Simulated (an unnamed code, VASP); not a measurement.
## Si2Bi2S: VASP beside the unnamed code

```xyz
5
Lattice="4.4848 0.0000 0.0000 -2.2424 3.8840 0.0000 0.0000 0.0000 7.4198" Properties=species:S:1:pos:R:3 pbc="T T T"
Si    2.2424    1.2947    2.7028
Si    0.0000    2.5893    4.7170
Bi    2.2424    1.2947    5.3936
Bi    0.0000    2.5893    2.0262
S     0.0000    0.0000    0.0000
```

Change from the starting cell: species swapped into the LaAl2Ge2 type (P-3m1, No. 164).

Alike in both runs: task single point; functional PBE; k mesh 6 × 6 × 4; occupations gaussian, width 0.1 eV; no spin polarisation.

|  | VASP | unnamed code |
| --- | --- | --- |
| version | VASP 6.6.1 | unnamed code |
| potentials or method | VASP PAW PBE potentials, release 64 (Si, Bi_d, S) | scalar-relativistic, plane waves, PAW |
| plane-wave cutoff (eV) | 520 | 420 |
| valence electrons in the cell | 44 | 44 |

|  | VASP | unnamed code | unnamed code less VASP |
| --- | --- | --- | --- |
| gap on the k mesh at the Fermi level (eV) | none | none | - |
| pressure (GPa) | 6.1 | 6.2 | +0.06 |
| traceless stress, the component that is largest in VASP (GPa) | 1.18 | 1.18 | 0.000 |
| rms of the force components (eV/Å) | 0.887 | 0.887 | -0.0001 |

Atom by atom the forces differ by 0.000 eV/Å (rms over components). A gap of «none» marks a metal or a gap that the smearing closes.

Neither program's run includes spin-orbit coupling.

Time and hardware:

- unnamed code: 10 s of wall time on 1 thread of an Intel Xeon at 2.5 GHz (Skylake/Cascade Lake), started by `dft run input.yaml --threads 1 --pin off --max-ram 2560MiB --backend cpu --events-out ev --progress --plain --runs-dir out`.

Each run was timed once on a host shared with other jobs, which can slow it. A time includes anything else that the run computed. The unnamed code was a development build. These times show the scale of the cost.
